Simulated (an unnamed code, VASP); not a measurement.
# Sn: VASP beside the unnamed code

INCAR

```
PREC = Accurate
ENCUT = 520
EDIFF = 1E-7
ISMEAR = 0
SIGMA = 0.15
LREAL = F
LASPH = T
NELM = 80
ALGO = Fast
ISIF = 2
LWAVE = F
LCHARG = F
GGA = PE
NBANDS = 21
```

The input KPOINTS:

```
regular mesh
0
Gamma
  12 12 12
```

Contents of POSCAR:

```
Sn
1.0
    0.0000000000      3.2942840000      3.2942840000
    3.2942840000      0.0000000000      3.2942840000
    3.2942840000      3.2942840000      0.0000000000
Sn
2
Direct
    0.5000000000      0.5000000000      0.5000000000
    0.7500000000      0.7500000000      0.7500000000
```

Input for the unnamed code:

```yaml
crystal:
  lattice:
    - [0.0, 3.294284, 3.294284]
    - [3.294284, 0.0, 3.294284]
    - [3.294284, 3.294284, 0.0]
  atoms:
    - { symbol: Sn, position: [0.5, 0.5, 0.5] }
    - { symbol: Sn, position: [0.75, 0.75, 0.75] }
basis:
  ecutwfc: 420
kpoints:
  mp_grid: { grid: [12, 12, 12] }
hamiltonian:
  xc: pbe
scf:
  occupations: { method: gaussian, width: 0.15 }
output:
  forces: true
  stress: true
  eigenvalues: true
  write_density: true
  write_potential: true
  elf: true
  volumetric_format: npy
```

Change from the starting cell: strain +0.015 along x and y, +0.015 along z, atoms carried along.

Alike in both runs: task single point; functional PBE; k mesh 12 × 12 × 12; occupations gaussian, width 0.15 eV; no spin polarisation.

|  | VASP | unnamed code |
| --- | --- | --- |
| version | VASP 6.6.1 | unnamed code |
| potentials or method | VASP PAW PBE potentials, release 64 (Sn_d) | scalar-relativistic, plane waves, PAW |
| plane-wave cutoff (eV) | 520 | 420 |
| valence electrons in the cell | 28 | 28 |

```tsv
	VASP	unnamed code	unnamed code less VASP
gap on the k mesh at the Fermi level (eV)	none	none	-
pressure (GPa)	1.1	1.2	+0.05
```

A gap of «none» marks a metal or a gap that the smearing closes.

How long it took:

|  | VASP | unnamed code |
| --- | --- | --- |
| wall time | not given | 8.4 s |
| run on | 1 core | 1 thread |
| processor | Intel Xeon 6975P-C (Granite Rapids) | Intel Xeon Platinum 8259CL (Skylake/Cascade Lake) |
| launch command | `mpirun -np 1 vasp_std > vasp.out` | `dft run input.yaml --threads 1 --pin off --max-ram 2560MiB --backend cpu --events-out ev --progress --plain --runs-dir out` |

Each time is that of a single run on a shared host, so it is rough. A time includes anything else that the run computed. The unnamed code was a development build. These times show the scale of the cost.
